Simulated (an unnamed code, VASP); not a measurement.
**Zr2CO2 in VASP and in the unnamed code**

```
O Zr C
1.0
     3.24916    0.00000    0.00000
    -1.62458    2.81385    0.00000
     0.00000    0.00000   22.80000
O Zr C
2 2 1
Direct
  0.00000 0.00000 0.46708
  0.33333 0.66667 0.67241
  0.33333 0.66667 0.50824
  0.00000 0.00000 0.63108
  0.66667 0.33333 0.56965
```

Alike in both runs: task single point; functional PBE; dispersion D4; k mesh 12 × 12 × 1; occupations gaussian, width 0.04 eV; no spin polarisation.

```csv
,VASP,unnamed code
version,VASP 6.6.1,unnamed code
potentials or method,"VASP PAW PBE potentials, release 64 (O, Zr_sv, C), cutoff 520 eV","scalar-relativistic, plane waves, PAW"
valence electrons in the cell,40,40
```

```tsv
	VASP	unnamed code	unnamed code less VASP
gap on the k mesh at the Fermi level (eV)	0.85	0.85	+0.002
least direct gap on the mesh (eV)	1.83	1.83	+0.003
rms of the force components (eV/Å)	0.027	0.018	-0.0087
```

The unnamed code's warnings: xc potential rough in thin density.

Run times:

|  | VASP | unnamed code |
| --- | --- | --- |
| wall time | not given | 12 s |
| run on | 1 core | 2 threads |
| processor | Intel Xeon 8259CL | Intel Xeon Platinum 8259CL (Skylake/Cascade Lake) |
| launch command | `mpirun -np 1 vasp_std > vasp.out` | `dft run input.yaml --threads 2 --pin off --max-ram 5120MiB --backend cpu --events-out ev --progress --plain --runs-dir out` |

Each run was timed once on a shared host, so it is rough. A time includes anything else that the run computed. The unnamed code was a development build. These times show the scale of the cost.
